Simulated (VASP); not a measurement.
Runs of VASP 6.6.1 on TiAl3. The structure is that of space group I4/mmm (No. 139), or close to it. The cells are those of the table. 

```csv
cell,k mesh,further INCAR settings,gap on the mesh (eV),pressure (GPa)
"a = 4.998 Å, angles 135.6, 135.6, 64.5°, 4 atoms",16 × 16 × 16,ALGO = Fast; EDIFF = 1e-06; NBANDS = 18,none,4.0
"a = 4.904 Å, angles 135.6, 135.6, 64.6°, 4 atoms",16 × 16 × 16,ALGO = Fast; EDIFF = 1e-07; NBANDS = 18,none,12.1
"a = 5.057 Å, angles 135.7, 135.7, 64.5°, 4 atoms",16 × 16 × 16,ALGO = Fast; EDIFF = 1e-06; NBANDS = 18,none,(a)
"a = 4.622 Å, angles 135.5, 135.5, 64.7°, 4 atoms",16 × 16 × 16,ALGO = Fast; EDIFF = 1e-06; NBANDS = 18,none,50.2
"a = 4.446 Å, angles 135.5, 135.5, 64.7°, 4 atoms",18 × 18 × 18,ALGO = Fast; EDIFF = 1e-06; NBANDS = 18,none,(b)
"a = 4.785 Å, angles 135.6, 135.6, 64.7°, 4 atoms",16 × 16 × 16,ALGO = Fast; EDIFF = 1e-06; NBANDS = 18,none,25.1
```

Alike in all rows: task single point; level PBEsol; potentials or basis VASP PAW PBE potentials, release 64 (Ti_sv, Al); no spin polarisation; cutoff (eV) 520; smearing gaussian 0.1 eV.

Question: Estimate the missing entries.

Answer: (a) 0.1; (b) 90.2.

Caveats: the PAW data sets were made with another functional, which shifts forces and pressure a little; the cell stands under pressure (at least some runs).

A gap of «none» marks levels without a gap at the run's occupations.

Time and hardware: 6 timed runs behind this (PBEsol single point; inputs of 4 atoms) took 12 to 22 min of wall time each (median 16 min), on one MPI rank of Intel Xeon Platinum 8259CL (Skylake/Cascade Lake). Launch command: `mpirun -np 1 vasp_std > vasp.out`. The hosts were shared with other jobs, which can slow a run.
